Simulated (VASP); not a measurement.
A run of VASP 6.6.1 is set up as follows.

INCAR

```
SYSTEM = HF
PREC     = Accurate       ! precision mode
ENCUT    = 1010           ! plane-wave cutoff, eV
EDIFF    = 1E-6           ! SCF threshold, eV
ISMEAR   = -1             ! smearing method
SIGMA    = 0.05           ! smearing width, eV
LREAL    = .FALSE.        ! projectors in reciprocal space
LASPH    = .TRUE.         ! aspherical terms in the spheres
NELM     = 120            ! most SCF steps
ALGO     = Normal         ! electronic algorithm
ISIF     = 2              ! what is computed and relaxed
LWAVE    = .FALSE.        ! write WAVECAR
LCHARG   = .TRUE.         ! write CHGCAR
GGA      = PE             ! functional
IVDW     = 12             ! dispersion correction
LELF     = .TRUE.         ! ELF
LVHAR    = .TRUE.       
NBANDS   = 36             ! bands
GGA_COMPAT= .FALSE.
```

KPOINTS

```
Automatic mesh
0
G
  1 1 1
  0 0 0
```

Contents of POSCAR:

```
HF
1.0
    6.0767910000      0.0000000000      0.0000000000
    0.0000000000      6.0767910000      0.0000000000
    0.0000000000      0.0000000000      6.0767910000
F H
6 6
Direct
    0.9071907655      0.1967989270      0.7416146461
    1.0125385927      0.9274161631      0.0054381623
    0.7899816136      0.8790451819      0.3566529920
    0.1785673346      0.3270884507      0.4788924131
    0.3892996812      0.7056411268      1.0685931584
    0.5077356805      0.1628967240      0.3085480854
    1.0232715440      0.2420898436      0.6363351615
    0.9690628918      1.0410334425     -0.1074231263
    0.8666510490      0.8892722290      0.2176810783
    0.3100832958      0.2514666832      0.4238591531
    0.2646797541      0.7874015025      1.0208880533
    0.6083812971      0.0398207258      0.3395258227
```

Potentials or basis: VASP PAW PBE potentials, release 64 (F_h, H_h).

The run is started by

```console
$ cat potpaw_PBE.64/F_h/POTCAR potpaw_PBE.64/H_h/POTCAR > POTCAR
$ mpirun -np 1 vasp_gam > vasp.out
```

(1) What does it give for the pressure?

(2) What does it give for the dispersion energy per atom?

## Answers

(1) -0.4 GPa.

(2) -0.016 eV.

Caveat: the k points lie up to 1.03 Å⁻¹ apart, too coarse for converged energies, forces and pressures.

Run time: the PBE+D3(BJ) single point behind this (12 atoms in its input) needed 55 s of wall time on one MPI rank of Intel Xeon Platinum 8175M (Skylake/Cascade Lake). The host was shared, so the time is rough.
